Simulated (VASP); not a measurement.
# TeWSe in VASP: single point with LDA

Aim: the single point of TeWSe with LDA.

Everything below comes from runs of VASP 6.6.1. Logs are shortened: lines on timing, memory, paths and dates and some standing lists are left out, and cuts for length are marked.

### 1 The cell of the first run

The cell holds a slab with vacuum, 3 atoms: a = 3.303 Å, b = 3.303 Å, c = 24.840 Å, α = 90.00°, β = 90.00°, γ = 120.00°.

### 2 Single point, LDA

The input, INCAR:

```
SYSTEM = TeWSe
ALGO = Normal
DIPOL = 0.5 0.5 0.629
EDIFF = 1E-6
ENCUT = 400
GGA_COMPAT = .FALSE.
IDIPOL = 3
ISIF = 2
ISMEAR = 0
LASPH = .TRUE.
LCHARG = .FALSE.
LDIPOL = .TRUE.
LREAL = .FALSE.
LWAVE = .FALSE.
NBANDS = 20
NELM = 120
NELMDL = -8
PREC = Accurate
SIGMA = 0.04
```

The input, KPOINTS:

```
k-points
0
G
  12 12 1
  0 0 0
```

The input, POSCAR:

```
TeWSe
1.0
    3.3029713249      0.0000000000      0.0000000000
   -1.6514856624      2.8604570753      0.0000000000
    0.0000000000      0.0000000000     24.8400000000
Se W Te
1 1 1
Direct
    0.0000000000      0.0000000000      0.5602298592
    0.3333333333      0.6666666667      0.6259502484
    0.0000000000      0.0000000000      0.7018071615
```

Potentials or basis: VASP PAW LDA potentials, release 64 (Se, W_sv, Te).

Launch:

```
> cat potpaw_LDA.64/Se/POTCAR potpaw_LDA.64/W_sv/POTCAR potpaw_LDA.64/Te/POTCAR > POTCAR
> mpirun -np 1 vasp_std > vasp.out
```

OUTCAR:

```text
SYSTEM = TeWSe
   EDIFF = 1E-6
   ENCUT = 400
   ISIF = 2
   ISMEAR = 0
   LASPH = .TRUE.
   LREAL = .FALSE.
   NELM = 120
   NELMDL = -8
   PREC = Accurate

 ion  position               nearest neighbor table
   1  0.000  0.000  0.560-   2 2.51   2 2.51   2 2.51
   2  0.333  0.667  0.626-   1 2.51   1 2.51   1 2.51   3 2.68   3 2.68   3 2.68
   3  0.000  0.000  0.702-   2 2.68   2 2.68   2 2.68

  LATTYP: Found a hexagonal cell.
 ALAT       =     3.3029713249
 C/A-ratio  =     7.5205012568

  Lattice vectors:

 A1 = (   3.3029713249,   0.0000000000,   0.0000000000)
 A2 = (  -1.6514856624,   2.8604570753,   0.0000000000)
 A3 = (   0.0000000000,   0.0000000000,  24.8400000000)

Analysis of symmetry for initial positions (statically):
=====================================================================
 Subroutine PRICEL returns:
 Original cell was already a primitive cell.

 Routine SETGRP: Setting up the symmetry group for a
 hexagonal supercell.

 Subroutine GETGRP returns: Found  6 space group operations
 (whereof  6 operations were pure point group operations)
 out of a pool of 24 trial point group operations.

The static configuration has the point symmetry C_3v.

Analysis of symmetry for dynamics (positions and initial velocities):
=====================================================================
 Subroutine PRICEL returns:
 Original cell was already a primitive cell.

 Routine SETGRP: Setting up the symmetry group for a
 hexagonal supercell.

 Subroutine GETGRP returns: Found  6 space group operations
 (whereof  6 operations were pure point group operations)
 out of a pool of 24 trial point group operations.

The dynamic configuration has the point symmetry C_3v.

 Subroutine INISYM returns: Found  6 space group operations
 (whereof  6 operations are pure point group operations),
 and found     1 'primitive' translations

----------------------------------------------------------------------------------------

                                     Primitive cell

  volume of cell :     234.6885

  direct lattice vectors                    reciprocal lattice vectors
     3.302971325  0.000000000  0.000000000     0.302757700  0.174797239  0.000000000
    -1.651485662  2.860457075  0.000000000     0.000000000  0.349594479  0.000000000
     0.000000000  0.000000000 24.840000000     0.000000000  0.000000000  0.040257649

  length of vectors
     3.302971325  3.302971325 24.840000000     0.349594479  0.349594479  0.040257649

  position of ions in fractional coordinates (direct lattice)
     0.000000000  0.000000000  0.560229859
     0.333333333  0.666666667  0.625950248
     0.000000000  0.000000000  0.701807161

  ion indices of the primitive-cell ions
   primitive index   ion index
                 1           1
                 2           2
                 3           3

----------------------------------------------------------------------------------------

 KPOINTS: k-points

Automatic generation of k-mesh.
 Grid dimensions read from file:
 generate k-points for:   12   12    1

 Generating k-lattice:

  Cartesian coordinates                     Fractional coordinates (reciprocal lattice)
     0.025229808  0.014566437  0.000000000     0.083333333  0.000000000  0.000000000
     0.000000000  0.029132873  0.000000000     0.000000000  0.083333333  0.000000000
     0.000000000  0.000000000  0.040257649     0.000000000  0.000000000  1.000000000

  Length of vectors
     0.029132873  0.029132873  0.040257649

  Shift w.r.t. Gamma in fractional coordinates (k-lattice)
     0.000000000  0.000000000  0.000000000

 Subroutine IBZKPT returns following result:
 ===========================================

 Found     19 irreducible k-points:

 Following reciprocal coordinates:
            Coordinates               Weight
  0.000000  0.000000  0.000000      1.000000
  0.083333  0.000000  0.000000      6.000000
  0.166667  0.000000  0.000000      6.000000
  0.250000  0.000000  0.000000      6.000000
  0.333333  0.000000  0.000000      6.000000
  0.416667  0.000000  0.000000      6.000000
[... 11 lines left out ...]
  0.333333  0.250000  0.000000     12.000000
  0.333333  0.333333  0.000000      2.000000
   k-points           NKPTS =     19   k-points in BZ     NKDIM =     19   number of bands    NBANDS=     20
   number of dos      NEDOS =    301   number of ions     NIONS =      3
   total plane-waves  NPLWV =  93312
   dimension x,y,z NGX =    24 NGY =   24 NGZ =  162
   dimension x,y,z NGXF=    48 NGYF=   48 NGZF=  324
   ions per type =               1   1   1
   NGX,Y,Z   is equivalent  to a cutoff of  12.08, 12.08, 10.84 a.u.
   NGXF,Y,Z  is equivalent  to a cutoff of  24.16, 24.16, 21.68 a.u.
 SYSTEM =  TeWSe
   PREC   = accura    normal or accurate (medium, high low for compatibility)
   ISTART =      0    job   : 0-new  1-cont  2-samecut
   ICHARG =      2    charge: 1-file 2-atom 10-const
   ISPIN  =      1    spin polarized calculation?
   LNONCOLLINEAR =      F non collinear calculations
   LSORBIT =      F    spin-orbit coupling
   LASPH  =      T    aspherical Exc in radial PAW
   ENCUT  =  400.0 eV  29.40 Ry    5.42 a.u.   5.39  5.39 40.51*2*pi/ulx,y,z
   NELM   =    120;   NELMIN=  2; NELMDL= -8     # of ELM steps
   EDIFF  = 0.1E-05   stopping-criterion for ELM
   LREAL  =      F    real-space projection
   EDIFFG = 0.1E-04   stopping-criterion for IOM
   NSW    =      0    number of steps for IOM
   IBRION =     -1    ionic relax: 0-MD 1-quasi-New 2-CG
   NFREE  =      0    steps in history (QN), initial steepest desc. (CG)
   ISIF   =      2    stress and relaxation
   ISYM   =      2    0-nonsym 1-usesym 2-fastsym
   POTIM  = 0.5000    time-step for ionic-motion
   TEBEG  =    0.0;   TEEND  =   0.0 temperature during run
   PSTRESS=    0.0 pullay stress
   NELECT =      26.0000    total number of electrons
   NUPDOWN=      -1.0000    fix difference up-down
   EMIN   =  10.00;   EMAX   =-10.00  energy-range for DOS
   EFERMI =   0.00;   METHOD = LEGACY
   ISMEAR =     0;   SIGMA  =   0.04  broadening in eV -4-tet -1-fermi 0-gaus
   EFERMI_NEDOS =   21; number of points for ismear=-14 and -15
   IALGO  =     38    algorithm
   IMIX   =      4    mixing-type and parameters
     AMIX     =   0.40;   BMIX     =  1.00
     AMIX_MAG =   1.60;   BMIX_MAG =  1.00
  volume/ion in A,a.u.               =      78.23       527.92
  Fermi-wavevector in a.u.,A,eV,Ry     =   0.786265  1.485824  8.411283  0.618212
  Thomas-Fermi vector in A             =   1.890768
   LORBIT       =      0    0 simple, 1 ext, 2 COOP (PROOUT), +10 PAW based schemes
   GGA     = CA    functional components
   LHFCALC =     F    Hartree Fock is set to
   AEXX    =    0.0000 exact exchange contribution
   IVDW    =     0    specifies the selected vdW correction
   LEPSILON=     F    determine dielectric tensor
   LRPA    =     F    only Hartree local field effects (RPA)
 non-spin polarized calculation
 Gauss-broadening in eV      SIGMA  =   0.04
  energy-cutoff  :      400.00
  volume of cell :      234.69
 maximum number of plane-waves:      4341
 NGX is ok and might be reduce to    24
   NGX = 11   NGY = 11   NGZ = 81

 dipolmoment           0.000000      0.000000      0.000000 electrons x Angstroem

 number of electron      26.0000001 magnetization

 dipolmoment           0.000000      0.000000     -0.036569 electrons x Angstroem

 Free energy of the ion-electron system (eV)
  ---------------------------------------------------
  ext. energy  EPLUGINS =         0.00000000
  ---------------------------------------------------
  free energy    TOTEN  =       -22.88174018 eV

  energy without entropy =      -22.88174018  energy(sigma->0) =      -22.88174018

 E-fermi :  -1.3363     XC(G=0):  -3.4978

 val. band max:       -1.7089194380   @ k =   0.3333   0.3333   0.0000
 cond. band min:      -0.2272045044   @ k =   0.1667   0.1667   0.0000
 fundamental gap:      1.4817149335
 Fermi energy:        -1.3362678166

 k-point     1 :       0.0000    0.0000    0.0000
  band No.  band energies     occupation
      1     -74.9878      2.00000
      2     -39.5675      2.00000
      3     -39.3689      2.00000
      4     -39.3689      2.00000
      5     -16.0802      2.00000
      6     -14.6493      2.00000
[... 12 lines left out ...]
     19       3.2638      0.00000
     20       3.4703      0.00000

 k-point     2 :       0.0833    0.0000    0.0000
  band No.  band energies     occupation
      1     -74.9871      2.00000
      2     -39.5644      2.00000
      3     -39.3844      2.00000
      4     -39.3725      2.00000
      5     -15.9755      2.00000
      6     -14.5675      2.00000
[... 12 lines left out ...]
     19       3.4813      0.00000
     20       3.6050      0.00000

 k-point     3 :       0.1667    0.0000    0.0000
  band No.  band energies     occupation
      1     -74.9853      2.00000
      2     -39.5561      2.00000
      3     -39.4268      2.00000
      4     -39.3825      2.00000
      5     -15.6796      2.00000
      6     -14.3221      2.00000
[... 12 lines left out ...]
     19       3.8872      0.00000
     20       3.9889      0.00000

 k-point     4 :       0.2500    0.0000    0.0000
  band No.  band energies     occupation
      1     -74.9827      2.00000
      2     -39.5446      2.00000
      3     -39.4840      2.00000
      4     -39.3960      2.00000
      5     -15.2510      2.00000
      6     -13.9144      2.00000
[... 314 lines left out ...]
 k-point    18 :       0.3333    0.2500    0.0000
  band No.  band energies     occupation
      1     -74.9767      2.00000
      2     -39.5575      2.00000
      3     -39.5174      2.00000
      4     -39.4889      2.00000
      5     -14.1401      2.00000
      6     -12.1978      2.00000
[... 12 lines left out ...]
     19       4.9939      0.00000
     20       6.1134      0.00000

 k-point    19 :       0.3333    0.3333    0.0000
  band No.  band energies     occupation
      1     -74.9763      2.00000
      2     -39.5395      2.00000
      3     -39.5165      2.00000
      4     -39.5159      2.00000
      5     -14.0742      2.00000
      6     -12.0472      2.00000
[... 12 lines left out ...]
     19       4.4357      0.00000
     20       6.4626      0.00000

------------------------ aborting loop because EDIFF is reached ----------------------------------------

 vacuum level on the upper side and lower side of the slab       (xc-potential included)        -0.349         0.334

  FORCE on cell =-STRESS in cart. coord.  units (eV):
  Direction    XX          YY          ZZ          XY          YZ          ZX
  --------------------------------------------------------------------------------------
  -------------------------------------------------------------------------------------
  Total        1.6263413      1.6263413      0.2558766      0.0000000      0.0000000      0.0000000
  in kB       11.1027473     11.1027473      1.7468245      0.0000000      0.0000000      0.0000000
  external PRESSURE =       7.9841064 kB  Pullay stress =       0.0000000 kB

 VOLUME and BASIS-vectors are now :
 -----------------------------------------------------------------------------
  energy-cutoff  :      400.00
  volume of cell :      234.69
      direct lattice vectors                 reciprocal lattice vectors
     3.302971325  0.000000000  0.000000000     0.302757700  0.174797239  0.000000000
    -1.651485662  2.860457075  0.000000000     0.000000000  0.349594479  0.000000000
     0.000000000  0.000000000 24.840000000     0.000000000  0.000000000  0.040257649

 POSITION                                       TOTAL-FORCE (eV/Angst)
 -----------------------------------------------------------------------------------
      0.00000      0.00000     13.91611        -0.000000      0.000000     -0.083844
     -0.00000      1.90697     15.54860         0.000000     -0.000000      0.009346
      0.00000      0.00000     17.43289        -0.000000      0.000000      0.074498
 -----------------------------------------------------------------------------------
    total drift:                                0.000000     -0.000000      0.000551

  FREE ENERGIE OF THE ION-ELECTRON SYSTEM (eV)
  ---------------------------------------------------
  free  energy   TOTEN  =       -22.8817401848 eV

  energy  without entropy=      -22.8817401848  energy(sigma->0) =      -22.88174018

 vacuum level on the upper side and lower side of the slab         3.122         3.823
```

Wall time 3.1 min (1 thread of Intel Xeon 8481C, shared host); peak memory 0.27 GiB.

What came out:

```
Free energy            : -22.8817 eV
Largest force          : 0.084 eV/Å
Band gap on the k mesh : 1.48 eV (least direct gap 1.78 eV)
```

Forces on the atoms (eV/Å):
```
Se   0.000  0.000 -0.084
W    0.000  0.000  0.009
Te   0.000  0.000  0.074
```

Caveat: spin-orbit coupling is left out, which moves the levels of the heavy elements.
